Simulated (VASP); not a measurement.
# YMn2 (Fd-3m) in VASP: notebook

Runs on YMn2. Level: PBE. Tasks: single point, relaxation of cell and atoms.

All numbers are computed with VASP 6.6.1; they aren't measurements. Logs are shortened: lines on timing, memory, paths and dates and some standing lists are left out, and cuts for length are marked.

**1. The cell of the first run**

It takes space group Fd-3m (No. 227, cubic). The conventional cell has a = 7.226 Å, b = 7.226 Å, c = 7.226 Å, α = 90.00°, β = 90.00°, γ = 90.00°. Mn (site symmetry -3m) has 6 Mn at 2.55 Å and 6 Y at 3.00 Å within 3.4 Å. Within 3.9 Å of Y (site symmetry -43m) lie 12 Mn at 3.00 Å and 4 Y at 3.13 Å.

**2. Single point, PBE**

INCAR

```
  PREC = Accurate
  ENCUT = 520
  EDIFF = 1E-6
  ISMEAR = -1
  SIGMA = 0.1
  LREAL = F
  LASPH = T
  NELM = 80
  ALGO = Normal
  ISIF = 2
  LWAVE = F
  LCHARG = F
  GGA = PE
  NBANDS = 46
```

KPOINTS

```
Automatic mesh
0
Gamma
  4 4 4
```

POSCAR

```
YMn2
1.0
    0.0000000000      3.6131380179      3.6131380179
    3.6131380179      0.0000000000      3.6131380179
    3.6131380179      3.6131380179      0.0000000000
Mn Y
4 2
Direct
    0.6250000000      0.6250000000      0.6250000000
    0.1250000000      0.6250000000      0.6250000000
    0.6250000000      0.6250000000      0.1250000000
    0.6250000000      0.1250000000      0.6250000000
    0.0000000000      0.0000000000      0.0000000000
    0.2500000000      0.2500000000      0.2500000000
```

Potentials or basis: VASP PAW PBE potentials, release 64 (Mn_pv, Y_sv).

Launch:

```
> cat potpaw_PBE.64/Mn_pv/POTCAR potpaw_PBE.64/Y_sv/POTCAR > POTCAR
> mpirun -np 1 vasp_std > vasp.out
```

OUTCAR:

```text
PREC = Accurate
   ENCUT = 520
   EDIFF = 1E-6
   ISMEAR = -1
   LREAL = F
   LASPH = T
   NELM = 80
   ISIF = 2
   GGA = PE

 ion  position               nearest neighbor table
   1  0.625  0.625  0.625-   2 2.55   3 2.55   4 2.55   3 2.55   4 2.55   2 2.55   6 3.00   5 3.00
                             6 3.00   5 3.00   6 3.00   5 3.00
   2  0.125  0.625  0.625-   1 2.55   3 2.55   4 2.55   1 2.55   3 2.55   4 2.55   5 3.00   6 3.00
                             5 3.00   6 3.00   6 3.00   5 3.00
   3  0.625  0.625  0.125-   1 2.55   1 2.55   2 2.55   4 2.55   4 2.55   2 2.55   6 3.00   5 3.00
                             6 3.00   5 3.00   6 3.00   5 3.00
   4  0.625  0.125  0.625-   1 2.55   3 2.55   1 2.55   2 2.55   3 2.55   2 2.55   6 3.00   5 3.00
                             6 3.00   5 3.00   6 3.00   5 3.00
   5  0.000  0.000  0.000-   3 3.00   3 3.00   4 3.00   1 3.00   2 3.00   1 3.00   1 3.00   2 3.00
                             4 3.00   3 3.00   2 3.00   4 3.00   6 3.13   6 3.13   6 3.13   6 3.13
   6  0.250  0.250  0.250-   3 3.00   3 3.00   2 3.00   4 3.00   1 3.00   2 3.00   3 3.00   1 3.00
                             1 3.00   4 3.00   4 3.00   2 3.00   5 3.13   5 3.13   5 3.13   5 3.13

  LATTYP: Found a face centered cubic cell.
 ALAT       =     7.2262760358

  Lattice vectors:

 A1 = (   0.0000000000,   3.6131380179,   3.6131380179)
 A2 = (   3.6131380179,   0.0000000000,   3.6131380179)
 A3 = (   3.6131380179,   3.6131380179,   0.0000000000)

Analysis of symmetry for initial positions (statically):
=====================================================================
 Subroutine PRICEL returns:
 Original cell was already a primitive cell.

 Routine SETGRP: Setting up the symmetry group for a
 face centered cubic supercell.

 Subroutine GETGRP returns: Found 48 space group operations
 (whereof 24 operations were pure point group operations)
 out of a pool of 48 trial point group operations.

The static configuration has the point symmetry T_d .
 The point group associated with its full space group is O_h .

Analysis of symmetry for dynamics (positions and initial velocities):
=====================================================================
 Subroutine PRICEL returns:
 Original cell was already a primitive cell.

 Routine SETGRP: Setting up the symmetry group for a
 face centered cubic supercell.

 Subroutine GETGRP returns: Found 48 space group operations
 (whereof 24 operations were pure point group operations)
 out of a pool of 48 trial point group operations.

[... 95 lines left out ...]
   NSW    =      0    number of steps for IOM
   IBRION =     -1    ionic relax: 0-MD 1-quasi-New 2-CG
   NFREE  =      0    steps in history (QN), initial steepest desc. (CG)
   ISIF   =      2    stress and relaxation
   ISYM   =      2    0-nonsym 1-usesym 2-fastsym
   POTIM  = 0.5000    time-step for ionic-motion
   TEBEG  =    0.0;   TEEND  =   0.0 temperature during run
   PSTRESS=    0.0 pullay stress
   NELECT =      74.0000    total number of electrons
   NUPDOWN=      -1.0000    fix difference up-down
   EMIN   =  10.00;   EMAX   =-10.00  energy-range for DOS
   EFERMI =   0.00;   METHOD = LEGACY
   ISMEAR =    -1;   SIGMA  =   0.10  broadening in eV -4-tet -1-fermi 0-gaus
   EFERMI_NEDOS =   21; number of points for ismear=-14 and -15
   IALGO  =     38    algorithm
   IMIX   =      4    mixing-type and parameters
     AMIX     =   0.40;   BMIX     =  1.00
     AMIX_MAG =   1.60;   BMIX_MAG =  1.00
  volume/ion in A,a.u.               =      15.72       106.10
  Fermi-wavevector in a.u.,A,eV,Ry     =   1.509817  2.853140 31.015107  2.279546
  Thomas-Fermi vector in A             =   2.620089
   LORBIT       =      0    0 simple, 1 ext, 2 COOP (PROOUT), +10 PAW based schemes
   GGA     = PE    functional components
   LHFCALC =     F    Hartree Fock is set to
   AEXX    =    0.0000 exact exchange contribution
   IVDW    =     0    specifies the selected vdW correction
   LEPSILON=     F    determine dielectric tensor
   LRPA    =     F    only Hartree local field effects (RPA)
 non-spin polarized calculation
  energy-cutoff  :      520.00
  volume of cell :       94.34
 maximum number of plane-waves:      2637
 NGX is ok and might be reduce to    40
   NGX = 19   NGY = 19   NGZ = 19

 number of electron      74.0000055 magnetization

 Free energy of the ion-electron system (eV)
  ---------------------------------------------------
  ext. energy  EPLUGINS =         0.00000000
  ---------------------------------------------------
  free energy    TOTEN  =       -48.03966027 eV

  energy without entropy =      -47.70492190  energy(sigma->0) =      -47.87229109

 E-fermi :   6.7506     XC(G=0): -12.1656

 val. band max:        6.7223667900   @ k =   0.5000   0.2500   0.0000
 cond. band min:       6.7892488551   @ k =  -0.2500   0.5000   0.2500
 fundamental gap:      0.0668820651
 Fermi energy:         6.7505866037

 k-point     1 :       0.0000    0.0000    0.0000
  band No.  band energies     occupation
      1     -41.4029      2.00000
      2     -41.1085      2.00000
      3     -41.1085      2.00000
      4     -41.1085      2.00000
      5     -40.9883      2.00000
      6     -40.9883      2.00000
[... 381 lines left out ...]
     45       9.4266      0.00000
     46       9.4738      0.00000

------------------------ aborting loop because EDIFF is reached ----------------------------------------

  FORCE on cell =-STRESS in cart. coord.  units (eV):
  Direction    XX          YY          ZZ          XY          YZ          ZX
  --------------------------------------------------------------------------------------
  -------------------------------------------------------------------------------------
  Total       -0.1041160     -0.1041160     -0.1041160      0.0000000      0.0000000      0.0000000
  in kB       -1.7682523     -1.7682523     -1.7682523      0.0000000      0.0000000      0.0000000
  external PRESSURE =      -1.7682523 kB  Pullay stress =       0.0000000 kB

 VOLUME and BASIS-vectors are now :
 -----------------------------------------------------------------------------
  energy-cutoff  :      520.00
  volume of cell :       94.34
      direct lattice vectors                 reciprocal lattice vectors
     0.000000000  3.613138018  3.613138018    -0.138383864  0.138383864  0.138383864
     3.613138018  0.000000000  3.613138018     0.138383864 -0.138383864  0.138383864
     3.613138018  3.613138018  0.000000000     0.138383864  0.138383864 -0.138383864

 POSITION                                       TOTAL-FORCE (eV/Angst)
 -----------------------------------------------------------------------------------
      4.51642      4.51642      4.51642        -0.000000     -0.000000      0.000000
      4.51642      2.70985      2.70985        -0.000000     -0.000000      0.000000
      2.70985      2.70985      4.51642        -0.000000     -0.000000      0.000000
      2.70985      4.51642      2.70985        -0.000000     -0.000000      0.000000
      0.00000      0.00000      0.00000        -0.000000     -0.000000     -0.000000
      1.80657      1.80657      1.80657         0.000000      0.000000      0.000000
 -----------------------------------------------------------------------------------
    total drift:                                0.000000      0.000000      0.000000

  FREE ENERGIE OF THE ION-ELECTRON SYSTEM (eV)
  ---------------------------------------------------
  free  energy   TOTEN  =       -48.0396602719 eV

  energy  without entropy=      -47.7049219009  energy(sigma->0) =      -47.87229109
```

It took 84 s on 1 thread of Intel Xeon Platinum 8259CL at 2.50GHz (Skylake/Cascade Lake), shared host; peak memory 0.26 GiB.

What came out:

```
Free energy            : -48.0397 eV
Pressure               : -0.2 GPa
Band gap on the k mesh : zero (bands 37 and 38 overlap by 1.11 eV)
```

Levels at points of the mesh, in eV from the Fermi level:
```csv
k point,band 33,band 34,band 35,band 36,band 37,band 38,band 39,band 40
"(0.00, 0.00, 0.00)",0.22,0.22,0.22,0.41,0.41,0.42,0.42,0.42
"(0.50, 0.00, 0.00)",-1.21,-1.20,-0.66,-0.66,0.34,0.34,0.34,0.62
"(0.50, 0.50, 0.00)",-1.17,-1.17,-0.74,-0.74,-0.71,-0.71,0.45,0.45
```

Caveat: the k points lie up to 0.38 Å⁻¹ apart, too coarse for converged energies and pressures of a metal; the run has no spin polarisation.

(Continued in part 2 of 2.)
